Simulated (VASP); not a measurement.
**TaTe: single point with HSE06**

TaTe:

```
CELL_PARAMETERS angstrom
3.37387 0.00000 0.00000
0.00000 3.37387 0.00000
0.00000 0.00000 3.37387
ATOMIC_POSITIONS crystal
Ta 0.50000 0.50000 0.50000
Te 0.00000 0.00000 0.00000
```

* Program: VASP 6.6.1
* Task: single point
* Functional: HSE06
* Potentials or basis: VASP PAW PBE potentials, release 64 (Ta_pv, Te)
* Cutoff: 520 eV
* k mesh: 4 × 4 × 4
* Occupations: fermi-dirac, width 0.05 eV
* Spin: no spin polarisation
* Dipole correction: no
* Grid for exact exchange (PRECFOCK): Normal
* Further INCAR settings: ALGO = Normal; EDIFF = 1e-06; NBANDS = 16
* Share of exact exchange: 0.25
* Screening parameter: 0.2079 1/Å

```
Pressure               : 0.8 GPa
Band gap on the k mesh : zero (an odd number of electrons rules out a gap without spin polarisation)
```

Levels at points of the mesh, in eV from the Fermi level:
```
           k point  band 4  band 5  band 6  band 7  band 8  band 9  band 10  band 11  band 12  band 13
(0.00, 0.00, 0.00)  -17.34   -4.09   -4.09   -2.31   -2.31   -2.31     1.43     1.43     1.43     2.42
(0.50, 0.00, 0.00)  -14.97  -10.58   -4.03   -4.03   -3.17    1.70     2.76     4.25     5.18     5.88
(0.50, 0.50, 0.00)  -14.29   -7.44   -7.44   -4.63   -0.68   -0.68     0.06     1.59     3.24     3.80
(0.50, 0.50, 0.50)  -12.02   -8.36   -8.36   -8.36    1.06    1.06     1.06     3.37     3.37     5.13
```

Run time: 5.3 min on 1 thread of AMD EPYC 9R45 96-Core Processor (Zen 5), on a shared host, peak memory 0.23 GiB.

Caveat: the k points lie up to 0.47 Å⁻¹ apart, too coarse for converged energies and pressures of a metal; the PAW data sets were made with another functional, which shifts forces and pressure a little; spin-orbit coupling is left out, which moves the levels of the heavy elements; an odd number of electrons without spin polarisation forces a metal; a magnetic or distorted state may lie lower.
